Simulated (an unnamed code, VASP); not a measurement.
# MgI2: VASP beside the unnamed code

```
Mg I
1.0
     4.39168    0.00000    0.00000
    -2.19584    3.80331    0.00000
     0.00000    0.00000    6.87333
Mg I
1 2
Direct
  0.00000 0.00000 0.00000
  0.33333 0.66667 0.23234
  0.66667 0.33333 0.76766
```

Change from the starting cell: biaxial_xy strain +5.6%.

Alike in both runs: task single point; functional HSE06; k mesh 6 × 6 × 4; no spin polarisation.

|  | VASP | unnamed code |
| --- | --- | --- |
| version | VASP 6.6.1 | unnamed code |
| potentials or method | VASP PAW PBE potentials, release 64 (Mg, I) | plane waves, PAW |
| plane-wave cutoff (eV) | 520 | 420 |
| occupations | gaussian, width 0.01 eV | fixed |
| valence electrons in the cell | 16 | 44 |

The unnamed code gave:

* gap on the k mesh at the Fermi level (eV): 4.02
* pressure (GPa): -1.6
* traceless stress, the component that is largest in VASP (GPa): 1.57
* rms of the force components (eV/Å): 0.052

Q: What did VASP give for the same quantities?

A: gap on the k mesh at the Fermi level (eV): 3.97; pressure (GPa): -1.7; traceless stress, the component that is largest in VASP (GPa): 1.59; rms of the force components (eV/Å): 0.060.

Atom by atom the forces differ by 0.009 eV/Å (rms over components). VASP's potentials hold 16 valence electrons a cell and the unnamed code's 44, so a difference there can come from the potentials and not from the codes. The unnamed code's warnings: stress exchange threshold loose, stress scf threshold loose.

Spin-orbit coupling is off throughout.

How long it took:

- unnamed code: 103 s of wall time on 4 threads (processor not recorded), started by `dft run input.yaml --threads 4 --pin off --max-ram 3686MiB --backend cpu --events-out ev --progress --plain --runs-dir out`.

Each time is that of a single run on a shared host, so it is rough. A time includes anything else that the run computed. The unnamed code was a development build. These times show the scale of the cost.
